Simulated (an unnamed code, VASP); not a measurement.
## YGaC6N6 in VASP and in the unnamed code

```
Y Ga C N
1.0
     0.00000    5.66878    5.66878
     5.66878    0.00000    5.66878
     5.66878    5.66878    0.00000
Y Ga C N
1 1 6 6
Direct
  0.50000 0.50000 0.50000
  0.00000 0.00000 0.00000
  0.81133 0.18867 0.18867
  0.18867 0.81133 0.18867
  0.18867 0.18867 0.81133
  0.18867 0.81133 0.81133
  0.81133 0.18867 0.81133
  0.81133 0.81133 0.18867
  0.70849 0.29151 0.29151
  0.29151 0.70849 0.29151
  0.29151 0.29151 0.70849
  0.29151 0.70849 0.70849
  0.70849 0.29151 0.70849
  0.70849 0.70849 0.29151
```

Alike in both runs: functional PBE; k mesh 4 × 4 × 4; occupations gaussian, width 0.1 eV; no spin polarisation.

The unnamed code relaxed the structure, and its values are those at the end. VASP's run is a single point on that final structure, the one shown.

```csv
,VASP,unnamed code
version,VASP 6.6.1,unnamed code
potentials or method,"VASP PAW PBE potentials, release 64 (Y_sv, Ga_d, C_h, N_h)","scalar-relativistic, plane waves, PAW"
plane-wave cutoff (eV),1330,420
valence electrons in the cell,78,78
```

```csv
,VASP,unnamed code,unnamed code less VASP
gap on the k mesh at the Fermi level (eV),4.24,4.25,+0.008
least direct gap on the mesh (eV),4.32,4.33,+0.008
pressure (GPa),0.1,0.2,+0.09
rms of the force components (eV/Å),0.009,0.005,-0.0041
```

With one functional, cell and mesh, what is left measures potentials, basis and numerics.

Run times:

- unnamed code: 80 s of wall time on 1 thread of an Arm Neoverse V2, started by `dft run input.yaml --threads 1 --pin off --max-ram 2560MiB --backend cpu --events-out ev --progress --plain --runs-dir out`.

Each run was timed once on a host shared with other jobs, which can slow it. The unnamed code's time covers its whole relaxation, of 9 steps. The unnamed code was a development build. These times show the scale of the cost.
